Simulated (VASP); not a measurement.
Os: single point with r2SCAN

The system is Os.

```
Os
1.0
    -1.51494    1.51494    1.51494
     1.51494   -1.51494    1.51494
     1.51494    1.51494   -1.51494
Os
1
Cartesian
  0.0000 0.0000 0.0000
```

This isn't the form of Os at room conditions, which is hcp.

```
Program             : VASP 6.6.1
Task                : single point
Functional          : r2SCAN
Potentials or basis : VASP PAW PBE potentials, release 64 (Os)
Cutoff              : 520 eV
k mesh              : 16 × 16 × 16
Occupations         : fermi-dirac, width 0.1 eV
Spin                : no spin polarisation
```

```
Pressure               : 19.0 GPa
Band gap on the k mesh : zero (bands 4 and 5 overlap by 4.89 eV)
```

Levels at points of the mesh, in eV from the Fermi level:
```csv
k point,band 2,band 3,band 4,band 5,band 6,band 7
"(0.00, 0.00, 0.00)",-3.76,-3.76,-3.76,-0.07,-0.07,17.04
"(0.50, 0.00, 0.00)",-6.05,-0.32,-0.22,0.66,3.50,9.97
"(0.50, 0.50, 0.50)",-8.13,2.59,2.59,2.59,8.45,8.45
```

It took 60 s on 1 thread of Oxide Virtual Turin-like Processor (shared host), peak memory 0.11 GiB.

Caveat: the cell stands under pressure; the PAW data sets were made with another functional, which shifts forces and pressure a little; spin-orbit coupling is left out, which moves the levels of the heavy elements.
